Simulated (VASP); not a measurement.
SrAlO4:

```xyz
6
Lattice="3.5331 0.0000 0.0000 0.0000 3.5331 0.0000 0.0000 0.0000 6.4360" Properties=species:S:1:pos:R:3 pbc="T T T"
Sr    1.7666    1.7666    3.2180
Al    1.7666    1.7666    0.0000
O     0.0000    1.7666    4.8509
O     1.7666    0.0000    4.8509
O     0.0000    1.7666    1.5851
O     1.7666    0.0000    1.5851
```

The cell was generated, and may not be a known phase.

```yaml
Program: VASP 6.6.1
Task: relaxation of cell and atoms
Functional: PBE
Potentials_or_basis: VASP PAW PBE potentials, release 64 (Sr_sv, Al, O)
Cutoff: 600 eV
k_mesh: 5 × 5 × 3
Occupations: gaussian, width 0.2 eV
Spin: no spin polarisation
```

At the start: pressure -7.1 GPa; volume 13.39 Å³/atom.

Question: How do energy, volume and symmetry change on relaxing?

Answer: Over 8 steps the energy falls by 423.0 meV/atom and the volume is 11.71 Å³/atom (-12.6 %); space group P4/mmm (No. 123, to 0.1 Å) before and after.

Step by step:
| step | energy change (eV) | largest force (eV/Å) | pressure (GPa) | volume (Å³) |
| --- | --- | --- | --- | --- |
| 1 | 0.0000 | 3.1829 | -7.10 | 80.34 |
| 2 | -1.8198 | 1.9344 | -2.86 | 73.60 |
| 3 | -2.1161 | 0.0784 | 6.51 | 68.55 |
| 4 | -2.1714 | 0.7142 | 3.06 | 69.98 |
| 5 | -2.5151 | 0.4213 | -0.70 | 70.62 |
| 6 | -2.5217 | 0.2984 | -0.43 | 70.56 |
| 7 | -2.5372 | 0.0472 | -0.41 | 70.18 |
| 8 | -2.5379 | 0.0130 | -0.43 | 70.25 |

Final structure:
```
Sr Al O
1.0
     3.35326    0.00000    0.00000
     0.00000    3.35326    0.00000
     0.00000    0.00000    6.24764
Sr Al O
1 1 4
Direct
  0.50000 0.50000 0.50000
  0.50000 0.50000 0.00000
  0.00000 0.50000 0.80140
  0.50000 0.00000 0.80140
  0.00000 0.50000 0.19860
  0.50000 0.00000 0.19860
```

Caveat: an odd number of electrons without spin polarisation forces a metal; a magnetic or distorted state may lie lower.

Run time: the PBE cell relaxation behind this (6 atoms in its input) took 3.3 min on one MPI rank of Intel Xeon 8481C. The command was `mpirun -np 1 vasp_std > vasp.out`. The host was shared, so the time is rough.
